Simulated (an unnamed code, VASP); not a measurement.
## Two plane-wave programs on Nb

```
Nb
1.0
     4.90356    0.00000    0.00000
    -2.45178    4.24661    0.00000
     0.00000    0.00000    2.69901
Nb
3
Direct
  0.00000 0.00000 0.00000
  0.33333 0.66667 0.50000
  0.66667 0.33333 0.50000
```

Alike in both runs: functional revPBE; k mesh 8 × 8 × 11; occupations fermi-dirac, width 0.1 eV; no spin polarisation.

The unnamed code relaxed the structure, and its values are those at the end. VASP's run is a single point on that final structure, the one shown.

```csv
,VASP,unnamed code
version,VASP 6.6.1,unnamed code
potentials or method,"VASP PAW PBE potentials, release 64 (Nb_sv)","plane waves (420 eV) with PAW, scalar-relativistic"
plane-wave cutoff (eV),520,420
valence electrons in the cell,39,39
```

```csv
,VASP,unnamed code,unnamed code less VASP
pressure (GPa),-0.3,0.0,+0.31
```

VASP's potentials were made for PBE, not for revPBE. The functional is the same, so the differences come from potentials, cutoffs and numerics.

Time and hardware:

- unnamed code: 11 s of wall time on 2 threads of an Arm Neoverse V1, started by `dft run input.yaml --threads 2 --pin off --max-ram 5120MiB --backend cpu --events-out ev --progress --plain --runs-dir out`.

Each time is that of a single run on a shared host, so it is rough. The unnamed code's time covers its whole relaxation, of 6 steps. The unnamed code was a development build. These times show the scale of the cost.
